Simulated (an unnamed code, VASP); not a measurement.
# ZnHgO2 in VASP and in the unnamed code

```xyz
4
Lattice="3.2928 0.0000 0.0000 0.0000 3.2928 0.0000 0.0000 0.0000 5.1406" Properties=species:S:1:pos:R:3 pbc="T T T"
Zn    0.0000    0.0000    0.0000
O     0.0000    1.6464    1.0458
O     1.6464    0.0000    4.0948
Hg    1.6464    1.6464    2.5703
```

Alike in both runs: task single point; functional r2SCAN; k mesh 6 × 6 × 4; occupations fermi-dirac, width 0.02 eV; no spin polarisation.

|  | VASP | unnamed code |
| --- | --- | --- |
| version | VASP 6.6.1 | unnamed code |
| potentials or method | VASP PAW PBE potentials, release 64 (Zn, O, Hg_sv_GW) | plane waves, PAW |
| plane-wave cutoff (eV) | 660 | 500 |
| valence electrons in the cell | 44 | 44 |

|  | VASP | unnamed code | unnamed code less VASP |
| --- | --- | --- | --- |
| pressure (GPa) | 4.2 | 4.0 | -0.15 |
| rms of the force components (eV/Å) | 0.018 | 0.009 | -0.0097 |

VASP's potentials were made for PBE, not for r2SCAN.

Spin-orbit coupling is off throughout.

Run times:

- unnamed code: 6.9 s of wall time on 2 threads of an Arm Neoverse V1, started by `dft run input.yaml --threads 2 --pin off --max-ram 2764MiB --backend cpu --events-out ev --progress --plain --runs-dir out`.

Each time is that of a single run on a shared host, so it is rough. A time includes anything else that the run computed. The unnamed code was a development build. These times show the scale of the cost.
